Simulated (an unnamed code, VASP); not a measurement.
**One calculation of LiSiS3, two programs**

```xyz
10
Lattice="6.0279 0.0000 0.0000 -3.0140 5.2203 0.0000 0.0000 0.0000 5.0634" Properties=species:S:1:pos:R:3 pbc="T T T"
Li    0.0000    3.4802    3.7976
Li    3.0140    1.7401    1.2659
Si    0.0000    0.0000    0.0000
Si    0.0000    0.0000    2.5317
S     3.0139    3.4802    3.7976
S     1.5070    0.8701    3.7976
S     4.5209    0.8701    3.7976
S     0.0000    1.7401    1.2659
S     1.5070    4.3503    1.2659
S    -1.5070    4.3503    1.2659
```

Alike in both runs: task relaxation of cell and atoms; functional PBE; k mesh 3 × 3 × 4; occupations gaussian, width 0.1 eV; no spin polarisation.

|  | VASP | unnamed code |
| --- | --- | --- |
| version | VASP 6.6.1 | unnamed code |
| potentials or method | VASP PAW PBE potentials, release 64 (Li_sv, Si, S), cutoff 750 eV | scalar-relativistic, plane waves, PAW |
| valence electrons in the cell | 50 | 50 |

VASP gave:

```
gap on the k mesh at the Fermi level, each at its own relaxed structure (eV) : none
relaxed volume (Å³/atom)                                                     : 19.84
relaxed cell length with the largest relative difference (Å)                 : 6.231
```

Which values does the unnamed code return?

gap on the k mesh at the Fermi level, each at its own relaxed structure (eV): none; relaxed volume (Å³/atom): 19.97; relaxed cell length with the largest relative difference (Å): 6.251.

A gap of «none» marks a metal or a gap that the smearing closes.

The k mesh is coarse, so the values compare programs but aren't converged. Noted on VASP's run: the volume moved by over 15 %.

How long it took:

- unnamed code: 19 s of wall time on 1 thread of an Intel Xeon 6975P-C (Granite Rapids), started by `dft run input.yaml --threads 1 --pin off --max-ram 2048MiB --backend cpu --events-out ev --progress --plain --runs-dir out`.

Each time is that of a single run on a shared host, so it is rough. The unnamed code's time covers its whole relaxation, of 7 steps. The unnamed code was a development build. These times show the scale of the cost.
